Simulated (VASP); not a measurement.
# NbCd3 (Pm-3m) in VASP: notebook

Runs on NbCd3. Level: LDA. Tasks: single point.

Everything below comes from runs of VASP 6.6.1. Logs are shortened: lines on timing, memory, paths and dates and some standing lists are left out, and cuts for length are marked.

## (1) The cell of the first run

The structure is cubic, space group Pm-3m (No. 221). The conventional cell has a = 4.158 Å, b = 4.158 Å, c = 4.158 Å, α = 90.00°, β = 90.00°, γ = 90.00°. Within 3.9 Å of Nb (site symmetry m-3m) lie 12 Cd at 2.94 Å. Cd (site symmetry 4/mmm) has 4 Nb at 2.94 Å and 8 Cd at 2.94 Å within 3.9 Å.

## (2) Single point, LDA (17.97 Å³/atom)

File INCAR:

```
SYSTEM = NbCd3
PREC     = Accurate       ! precision mode
ENCUT    = 520            ! plane-wave cutoff, eV
EDIFF    = 1E-6           ! SCF threshold, eV
ISMEAR   = -1             ! smearing method
SIGMA    = 0.08           ! smearing width, eV
LREAL    = .False.        ! projectors in reciprocal space
LASPH    = .True.         ! aspherical terms in the spheres
NELM     = 100            ! most SCF steps
ALGO     = Normal         ! electronic algorithm
ISIF     = 2              ! what is computed and relaxed
LWAVE    = .False.        ! write WAVECAR
LCHARG   = .True.         ! write CHGCAR
GGA      = CA             ! functional
LELF     = .True.         ! ELF
LVHAR    = .True.       
NBANDS   = 32             ! bands
```

File KPOINTS:

```
Automatic mesh
0
Gamma
  9 9 9
  0 0 0
```

File POSCAR:

```
NbCd3
1.0
    4.1580335573      0.0000000000      0.0000000000
    0.0000000000      4.1580335573      0.0000000000
    0.0000000000      0.0000000000      4.1580335573
Nb Cd
1 3
Direct
    0.0000000000      0.0000000000      0.0000000000
    0.0000000000      0.5000000000      0.5000000000
    0.5000000000      0.0000000000      0.5000000000
    0.5000000000      0.5000000000      0.0000000000
```

Potentials or basis: VASP PAW LDA potentials, release 64 (Nb_sv, Cd).

Launch:

```bash
> cat potpaw_LDA.64/Nb_sv/POTCAR potpaw_LDA.64/Cd/POTCAR > POTCAR
> mpirun -np 1 vasp_std > vasp.out
```

OUTCAR:

```text
SYSTEM = NbCd3
   PREC = Accurate
   ENCUT = 520
   EDIFF = 1E-6
   ISMEAR = -1
   LREAL = .False.
   LASPH = .True.
   NELM = 100
   ISIF = 2
   GGA = CA

 ion  position               nearest neighbor table
   1  0.000  0.000  0.000-   2 2.94   3 2.94   4 2.94   2 2.94   3 2.94   2 2.94   4 2.94   2 2.94
                             3 2.94   4 2.94   3 2.94   4 2.94
   2  0.000  0.500  0.500-   1 2.94   3 2.94   4 2.94   1 2.94   4 2.94   1 2.94   3 2.94   1 2.94
                             3 2.94   4 2.94   4 2.94   3 2.94
   3  0.500  0.000  0.500-   1 2.94   2 2.94   4 2.94   1 2.94   4 2.94   2 2.94   4 2.94   4 2.94
                             1 2.94   2 2.94   1 2.94   2 2.94
   4  0.500  0.500  0.000-   1 2.94   2 2.94   3 2.94   2 2.94   3 2.94   1 2.94   3 2.94   3 2.94
                             1 2.94   2 2.94   2 2.94   1 2.94

  LATTYP: Found a simple cubic cell.
 ALAT       =     4.1580335573

  Lattice vectors:

 A1 = (   4.1580335573,   0.0000000000,   0.0000000000)
 A2 = (   0.0000000000,   4.1580335573,   0.0000000000)
 A3 = (   0.0000000000,   0.0000000000,   4.1580335573)

Analysis of symmetry for initial positions (statically):
=====================================================================
 Subroutine PRICEL returns:
 Original cell was already a primitive cell.

 Routine SETGRP: Setting up the symmetry group for a
 simple cubic supercell.

 Subroutine GETGRP returns: Found 48 space group operations
 (whereof 48 operations were pure point group operations)
 out of a pool of 48 trial point group operations.

The static configuration has the point symmetry O_h .

Analysis of symmetry for dynamics (positions and initial velocities):
=====================================================================
 Subroutine PRICEL returns:
 Original cell was already a primitive cell.

 Routine SETGRP: Setting up the symmetry group for a
 simple cubic supercell.

 Subroutine GETGRP returns: Found 48 space group operations
 (whereof 48 operations were pure point group operations)
 out of a pool of 48 trial point group operations.

The dynamic configuration has the point symmetry O_h .

 Subroutine INISYM returns: Found 48 space group operations
 (whereof 48 operations are pure point group operations),
 and found     1 'primitive' translations

----------------------------------------------------------------------------------------

                                     Primitive cell

  volume of cell :      71.8893

  direct lattice vectors                    reciprocal lattice vectors
     4.158033557  0.000000000  0.000000000     0.240498300  0.000000000  0.000000000
     0.000000000  4.158033557  0.000000000     0.000000000  0.240498300  0.000000000
     0.000000000  0.000000000  4.158033557     0.000000000  0.000000000  0.240498300

  length of vectors
     4.158033557  4.158033557  4.158033557     0.240498300  0.240498300  0.240498300

  position of ions in fractional coordinates (direct lattice)
     0.000000000  0.000000000  0.000000000
     0.000000000  0.500000000  0.500000000
     0.500000000  0.000000000  0.500000000
     0.500000000  0.500000000  0.000000000

  ion indices of the primitive-cell ions
   primitive index   ion index
                 1           1
                 2           2
                 3           3
                 4           4

----------------------------------------------------------------------------------------

 KPOINTS: Automatic mesh

Automatic generation of k-mesh.
 Grid dimensions read from file:
 generate k-points for:    9    9    9

 Generating k-lattice:

  Cartesian coordinates                     Fractional coordinates (reciprocal lattice)
     0.026722033  0.000000000  0.000000000     0.111111111  0.000000000  0.000000000
     0.000000000  0.026722033  0.000000000     0.000000000  0.111111111  0.000000000
     0.000000000  0.000000000  0.026722033     0.000000000  0.000000000  0.111111111

  Length of vectors
     0.026722033  0.026722033  0.026722033

  Shift w.r.t. Gamma in fractional coordinates (k-lattice)
     0.000000000  0.000000000  0.000000000

 Subroutine IBZKPT returns following result:
 ===========================================

 Found     35 irreducible k-points:

 Following reciprocal coordinates:
            Coordinates               Weight
  0.000000  0.000000  0.000000      1.000000
  0.111111  0.000000  0.000000      6.000000
  0.222222  0.000000  0.000000      6.000000
  0.333333  0.000000  0.000000      6.000000
  0.444444  0.000000  0.000000      6.000000
  0.111111  0.111111  0.000000     12.000000
[... 16 lines left out ...]
  0.333333  0.333333  0.111111     24.000000
  0.444444  0.333333  0.111111     48.000000
 [... further k-points ...]
   k-points           NKPTS =     35   k-points in BZ     NKDIM =     35   number of bands    NBANDS=     32
   number of dos      NEDOS =    301   number of ions     NIONS =      4
   total plane-waves  NPLWV =  32768
   dimension x,y,z NGX =    32 NGY =   32 NGZ =   32
   dimension x,y,z NGXF=    64 NGYF=   64 NGZF=   64
   ions per type =               1   3
   NGX,Y,Z   is equivalent  to a cutoff of  12.79, 12.79, 12.79 a.u.
   NGXF,Y,Z  is equivalent  to a cutoff of  25.59, 25.59, 25.59 a.u.
 SYSTEM =  NbCd3
   PREC   = accura    normal or accurate (medium, high low for compatibility)
   ISTART =      0    job   : 0-new  1-cont  2-samecut
   ICHARG =      2    charge: 1-file 2-atom 10-const
   ISPIN  =      1    spin polarized calculation?
   LNONCOLLINEAR =      F non collinear calculations
   LSORBIT =      F    spin-orbit coupling
   LASPH  =      T    aspherical Exc in radial PAW
   ENCUT  =  520.0 eV  38.22 Ry    6.18 a.u.   7.73  7.73  7.73*2*pi/ulx,y,z
   NELM   =    100;   NELMIN=  2; NELMDL= -5     # of ELM steps
   EDIFF  = 0.1E-05   stopping-criterion for ELM
   LREAL  =      F    real-space projection
   EDIFFG = 0.1E-04   stopping-criterion for IOM
   NSW    =      0    number of steps for IOM
   IBRION =     -1    ionic relax: 0-MD 1-quasi-New 2-CG
   NFREE  =      0    steps in history (QN), initial steepest desc. (CG)
   ISIF   =      2    stress and relaxation
   ISYM   =      2    0-nonsym 1-usesym 2-fastsym
   POTIM  = 0.5000    time-step for ionic-motion
   TEBEG  =    0.0;   TEEND  =   0.0 temperature during run
   PSTRESS=    0.0 pullay stress
   NELECT =      49.0000    total number of electrons
   NUPDOWN=      -1.0000    fix difference up-down
   EMIN   =  10.00;   EMAX   =-10.00  energy-range for DOS
   EFERMI =   0.00;   METHOD = LEGACY
   ISMEAR =    -1;   SIGMA  =   0.08  broadening in eV -4-tet -1-fermi 0-gaus
   EFERMI_NEDOS =   21; number of points for ismear=-14 and -15
   IALGO  =     38    algorithm
   IMIX   =      4    mixing-type and parameters
     AMIX     =   0.40;   BMIX     =  1.00
     AMIX_MAG =   1.60;   BMIX_MAG =  1.00
  volume/ion in A,a.u.               =      17.97       121.28
  Fermi-wavevector in a.u.,A,eV,Ry     =   1.440740  2.722603 28.242035  2.075731
  Thomas-Fermi vector in A             =   2.559450
   LORBIT       =      0    0 simple, 1 ext, 2 COOP (PROOUT), +10 PAW based schemes
   GGA     = CA    functional components
   LHFCALC =     F    Hartree Fock is set to
   AEXX    =    0.0000 exact exchange contribution
   IVDW    =     0    specifies the selected vdW correction
   LEPSILON=     F    determine dielectric tensor
   LRPA    =     F    only Hartree local field effects (RPA)
 non-spin polarized calculation
  energy-cutoff  :      520.00
  volume of cell :       71.89
 maximum number of plane-waves:      1959
 NGX is ok and might be reduce to    32

 number of electron      49.0000019 magnetization

 Free energy of the ion-electron system (eV)
  ---------------------------------------------------
  ext. energy  EPLUGINS =         0.00000000
  ---------------------------------------------------
  free energy    TOTEN  =       -15.48624511 eV

  energy without entropy =      -15.45588160  energy(sigma->0) =      -15.47106336

 E-fermi :   5.4364     XC(G=0): -12.4846

 val. band max:        5.4071182980   @ k =   0.1111   0.0000   0.0000
 cond. band min:       5.4735582478   @ k =   0.3333   0.3333   0.0000
 fundamental gap:      0.0664399499
 Fermi energy:         5.4363594305

 k-point     1 :       0.0000    0.0000    0.0000
  band No.  band energies     occupation
      1     -49.0636      2.00000
      2     -25.3040      2.00000
      3     -25.3040      2.00000
      4     -25.3040      2.00000
      5      -4.4754      2.00000
      6      -4.2074      2.00000
[... 24 lines left out ...]
     31      11.6980      0.00000
     32      13.1861      0.00000

 k-point     2 :       0.1111    0.0000    0.0000
  band No.  band energies     occupation
      1     -49.0635      2.00000
      2     -25.3075      2.00000
      3     -25.3042      2.00000
      4     -25.3042      2.00000
      5      -4.4241      2.00000
      6      -4.1878      2.00000
[... 24 lines left out ...]
     31      12.2611      0.00000
     32      13.2873      0.00000

 k-point     3 :       0.2222    0.0000    0.0000
  band No.  band energies     occupation
      1     -49.0632      2.00000
      2     -25.3162      2.00000
      3     -25.3047      2.00000
      4     -25.3047      2.00000
      5      -4.2844      2.00000
      6      -4.1345      2.00000
[... 24 lines left out ...]
     31      13.1372      0.00000
     32      13.1372      0.00000

 k-point     4 :       0.3333    0.0000    0.0000
  band No.  band energies     occupation
      1     -49.0628      2.00000
      2     -25.3261      2.00000
      3     -25.3053      2.00000
      4     -25.3053      2.00000
      5      -4.0965      2.00000
      6      -4.0650      2.00000
[... 24 lines left out ...]
     31      12.2952      0.00000
     32      12.2952      0.00000

 k-point     5 :       0.4444    0.0000    0.0000
  band No.  band energies     occupation
      1     -49.0626      2.00000
      2     -25.3326      2.00000
      3     -25.3056      2.00000
      4     -25.3056      2.00000
      5      -4.0123      2.00000
      6      -3.9427      2.00000
[... 584 lines left out ...]
     31      12.6669      0.00000
     32      13.1274      0.00000

 k-point    22 :       0.4444    0.2222    0.1111
  band No.  band energies     occupation
      1     -49.0622      2.00000
      2     -25.3299      2.00000
      3     -25.3150      2.00000
      4     -25.3084      2.00000
      5      -3.9419      2.00000
      6      -3.7698      2.00000
[... 24 lines left out ...]
     31      12.3944      0.00000
     32      13.8760      0.00000

 k-point    23 :       0.3333    0.3333    0.1111
  band No.  band energies     occupation
      1     -49.0622      2.00000
      2     -25.3244      2.00000
      3     -25.3218      2.00000
      4     -25.3085      2.00000
      5      -3.9639      2.00000
      6      -3.7881      2.00000
[... 24 lines left out ...]
     31      12.0659      0.00000
     32      12.6205      0.00000

 k-point    24 :       0.4444    0.3333    0.1111
  band No.  band energies     occupation
      1     -49.0620      2.00000
      2     -25.3282      2.00000
      3     -25.3222      2.00000
      4     -25.3087      2.00000
      5      -3.8677      2.00000
      6      -3.7224      2.00000
[... 24 lines left out ...]
     31      12.2978      0.00000
     32      13.2354      0.00000

 [... further k-points ...]
[... 5 lines left out ...]
  --------------------------------------------------------------------------------------
  -------------------------------------------------------------------------------------
  Total        1.5651117      1.5651117      1.5651117      0.0000000      0.0000000     -0.0000000
  in kB       34.8812439     34.8812439     34.8812439      0.0000000      0.0000000     -0.0000000
  external PRESSURE =      34.8812439 kB  Pullay stress =       0.0000000 kB

 VOLUME and BASIS-vectors are now :
 -----------------------------------------------------------------------------
  energy-cutoff  :      520.00
  volume of cell :       71.89
      direct lattice vectors                 reciprocal lattice vectors
     4.158033557  0.000000000  0.000000000     0.240498300  0.000000000  0.000000000
     0.000000000  4.158033557  0.000000000     0.000000000  0.240498300  0.000000000
     0.000000000  0.000000000  4.158033557     0.000000000  0.000000000  0.240498300

 POSITION                                       TOTAL-FORCE (eV/Angst)
 -----------------------------------------------------------------------------------
      0.00000      0.00000      0.00000         0.000000      0.000000      0.000000
      0.00000      2.07902      2.07902         0.000000      0.000000      0.000000
      2.07902      0.00000      2.07902         0.000000      0.000000      0.000000
      2.07902      2.07902      0.00000         0.000000      0.000000      0.000000
 -----------------------------------------------------------------------------------
    total drift:                                0.000000     -0.000000     -0.000000

  FREE ENERGIE OF THE ION-ELECTRON SYSTEM (eV)
  ---------------------------------------------------
  free  energy   TOTEN  =       -15.4862451072 eV

  energy  without entropy=      -15.4558816031  energy(sigma->0) =      -15.47106336
```

It took 70 s on 1 thread of AMD EPYC 7R43 (Zen 3), shared host; peak memory 0.16 GiB.

Results:

| Item | Value |
| --- | --- |
| Free energy | -15.4862 eV |
| Pressure | 3.5 GPa |
| Band gap on the k mesh | zero (an odd number of electrons rules out a gap without spin polarisation) |

Caveat: the cell stands under pressure.

(Continued in part 2 of 2.)

The gap in the log of VASP goes by the Fermi energy; the results here count the filled bands.